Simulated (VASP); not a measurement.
The system is LaSc.

```
Sc La
1.0
     3.48629    0.00000    0.00000
    -1.74315    3.01922    0.00000
     0.00000    0.00000    8.61724
Sc La
2 2
Direct
  0.33330 0.66670 0.25000
  0.66660 0.33330 0.75000
  0.00000 0.00000 0.00000
  0.00000 0.00000 0.50000
```

```yaml
Program: VASP 6.6.1
Task: relaxation of cell and atoms
Functional: LDA
Potentials_or_basis: VASP PAW LDA potentials, release 64 (Sc_sv, La)
Cutoff: 600 eV
k_mesh: 6 × 6 × 2
Occupations: fermi-dirac, width 0.1 eV
Spin: no spin polarisation
```

At the start: pressure 9.8 GPa; volume 22.68 Å³/atom.

Question: How do energy, volume and symmetry change on relaxing?

Answer: Over 8 steps the energy falls by 365.6 meV/atom and the volume is 26.66 Å³/atom (+17.6 %); space group P6_3/mmc (No. 194, to 0.1 Å) before and after.

The path:
| step | energy change (eV) | largest force (eV/Å) | pressure (GPa) | volume (Å³) |
| --- | --- | --- | --- | --- |
| 1 | 0.0000 | 0.0002 | 9.85 | 90.70 |
| 2 | -1.3468 | 0.0002 | -1.04 | 109.35 |
| 3 | -1.3569 | 0.0002 | -2.86 | 115.65 |
| 4 | -1.3706 | 0.0002 | -2.19 | 113.11 |
| 5 | -1.4597 | 0.0002 | -0.49 | 107.89 |
| 6 | -1.4622 | 0.0002 | -0.12 | 106.95 |
| 7 | -1.4622 | 0.0002 | -0.07 | 106.83 |
| 8 | -1.4623 | 0.0002 | 0.00 | 106.63 |

Final structure:
```xyz
4
Lattice="3.4030 0.0000 0.0000 -1.7015 2.9471 0.0000 0.0000 0.0000 10.6319" Properties=species:S:1:pos:R:3 pbc="T T T"
Sc   -0.0002    1.9648    2.6580
Sc    1.7014    0.9823    7.9739
La    3.4030    0.0000    0.0000
La    3.4030    0.0000    5.3159
```

Caveat: the k points lie up to 0.36 Å⁻¹ apart in the final cell, too coarse for converged energies and pressures of a metal; the volume moved by over 15 % at a fixed basis, so the end points are rough.

Run time: the LDA cell relaxation behind this (4 atoms in its input) took 22 min of wall time on one MPI rank of Intel Xeon 8259CL. The command was `mpirun -np 1 vasp_std > vasp.out`. The host was shared, so the time is rough.
